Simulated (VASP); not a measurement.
A run of VASP 6.6.1:

File INCAR:

```
  PREC = Accurate
  ENCUT = 520
  EDIFF = 1E-6
  ISMEAR = -1
  SIGMA = 0.01
  LREAL = False
  LASPH = True
  NELM = 120
  ALGO = Normal
  ISIF = 2
  LWAVE = False
  LCHARG = False
  NBANDS = 12
  GGA_COMPAT = False
  NELMDL = -8
```

The input KPOINTS:

```
regular mesh
0
Gamma
  1 1 1
```

POSCAR

```
N
1.0
   12.0000000000      0.0000000000      0.0000000000
    0.0000000000     12.3000000000      0.0000000000
    0.0000000000      0.0000000000     12.6000000000
N
2
Direct
    0.5000000000      0.5000000000      0.4566257264
    0.5000000000      0.5000000000      0.5433742736
```

Potentials or basis: VASP PAW LDA potentials, release 64 (N).

The run is started by

```sh
$ cat potpaw_LDA.64/N/POTCAR > POTCAR
$ mpirun -np 1 vasp_gam > vasp.out
```

Hardware: 1 thread of Intel Xeon 8481C, on a shared host.

**Question.** How long does it take, and how much memory?

**Answer.** Run time: 77 s on 1 thread of Intel Xeon 8481C, with other jobs on the host, peak memory 0.8 GiB. Counts: scf iterations 23, k points 1.
